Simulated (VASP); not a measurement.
Runs of VASP 6.6.1 on Li3Pr. The structure is that of space group Fm-3m (No. 225), or close to it. The cells are those of the table. 

```tsv
cell	gap on the mesh (eV)	moment (μB)
a = 5.271 Å, angles 60.0°, 4 atoms	none	(b)
a = 5.237 Å, angles 60.0°, 4 atoms	none	3.83
a = 5.167 Å, angles 60.0°, 4 atoms	none	(a)
a = 5.202 Å, angles 60.0°, 4 atoms	none	3.90
a = 5.304 Å, angles 60.0°, 4 atoms	none	3.65
a = 5.096 Å, angles 60.0°, 4 atoms	none	4.08
```

Alike in all rows: task single point; level PBE; potentials or basis VASP PAW PBE potentials, release 64 (Pr, Li_sv); spin collinear, ferromagnetic start; k mesh 6 × 6 × 6; cutoff (eV) 520; smearing fermi-dirac 0.05 eV.

Problem. Estimate the missing entries.

Solution. (a) 3.96; (b) 3.74.

Caveats: the magnetic or orbital state may not be the lowest; spin-orbit coupling is left out, which moves the levels of the heavy elements; semilocal functionals describe open f shells poorly, which spoils levels, moments and volumes.

A k mesh can miss the band edges, and the runs leave out spin-orbit coupling on Pr.

A gap of «none» marks levels without a gap at the run's occupations.

Run times: 6 timed runs behind this (PBE single point; inputs of 4 atoms) took 3.4 to 22 min of wall time each (median 7.5 min), on one MPI rank of Intel Xeon Platinum 8259CL (Skylake/Cascade Lake). Launch command: `mpirun -np 1 vasp_std > vasp.out`. The hosts were shared with other jobs, which can slow a run.
